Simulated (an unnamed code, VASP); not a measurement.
**Two plane-wave programs on Zr2O**

File POSCAR:

```
Zr2O
1.0
    5.4149104562      0.0000000000      0.0000000000
    0.0000000000      5.4149104562      0.0000000000
    0.0000000000      0.0000000000      3.2851915414
Zr O
4 2
Direct
    0.2865141263      0.2865141263      0.0000000000
    0.2134858737      0.7865141263      0.5000000000
    0.7134858737      0.7134858737      0.0000000000
    0.7865141263      0.2134858737      0.5000000000
    0.0000000000      0.0000000000      0.0000000000
    0.5000000000      0.5000000000      0.5000000000
```

INCAR.step1

```
PREC = Accurate ; ENCUT = 600
ISMEAR = 0 ; SIGMA = 0.1
LREAL = F ; LASPH = T
NELM = 100 ; GGA = PE
ALGO = Normal ; EDIFF = 1E-4
LWAVE = T ; LCHARG = F
KPAR = 4
```

The input INCAR.step2:

```
PREC = Accurate ; ENCUT = 600
EDIFF = 1E-6 ; ISMEAR = 0
SIGMA = 0.1 ; LREAL = F
LASPH = T ; NELM = 100
ALGO = Normal ; ISIF = 3
LWAVE = F ; LCHARG = F
METAGGA = R2SCAN ; LMIXTAU = T
IBRION = 2 ; NSW = 100
EDIFFG = -0.01 ; ISTART = 1
KPAR = 4
```

Contents of KPOINTS:

```
Automatic mesh
0
Gamma
  8 8 12
```

Input for the unnamed code:

```yaml
crystal:
  lattice:
    - [5.4149104562, 0.0, 0.0]
    - [0.0, 5.4149104562, 0.0]
    - [0.0, 0.0, 3.2851915414]
  atoms:
    - { symbol: Zr, position: [0.2865141263, 0.2865141263, 0.0] }
    - { symbol: Zr, position: [0.2134858737, 0.7865141263, 0.5] }
    - { symbol: Zr, position: [0.7134858737, 0.7134858737, 0.0] }
    - { symbol: Zr, position: [0.7865141263, 0.2134858737, 0.5] }
    - { symbol: O, position: [0.0, 0.0, 0.0] }
    - { symbol: O, position: [0.5, 0.5, 0.5] }
basis:
  ecutwfc: 500
kpoints:
  mp_grid: { grid: [8, 8, 12] }
hamiltonian:
  xc: r2scan
scf:
  occupations: { method: gaussian, width: 0.1 }
output:
  forces: true
  stress: true
  eigenvalues: true
  write_density: true
  write_potential: true
  elf: true
  volumetric_format: npy
relax:
  adjacent_minimum: "off"
  f_tol: 0.01
  max_steps: 80
  cell: { stress_tol: 0.05 }
```

Alike in both runs: task relaxation of cell and atoms; functional r2SCAN; k mesh 8 × 8 × 12; occupations gaussian, width 0.1 eV; no spin polarisation.

```csv
,VASP,unnamed code
version,VASP 6.6.1,unnamed code
potentials or method,"VASP PAW PBE potentials, release 64 (Zr_sv, O)","scalar-relativistic, plane waves, PAW"
plane-wave cutoff (eV),600,500
valence electrons in the cell,60,60
```

|  | VASP | unnamed code | unnamed code less VASP |
| --- | --- | --- | --- |
| gap on the k mesh at the Fermi level, each at its own relaxed structure (eV) | none | none | - |
| relaxed volume (Å³/atom) | 16.03 | 16.03 | -0.003 |
| relaxed length of the cell vector where the two differ most in proportion (Å) | 5.406 | 5.405 | -0.0005 |

VASP's potentials were made for PBE, not for r2SCAN. A gap of «none» marks a metal or a gap that the smearing closes.

Time and hardware:

- unnamed code: 275 s of wall time on 1 thread of an Arm Neoverse V2, started by `dft run input.yaml --threads 1 --pin off --max-ram 3072MiB --backend cpu --events-out ev --progress --plain --runs-dir out`.

Each time is that of a single run on a shared host, so it is rough. The unnamed code's time covers its whole relaxation, of 7 steps. The unnamed code was a development build. These times show the scale of the cost.
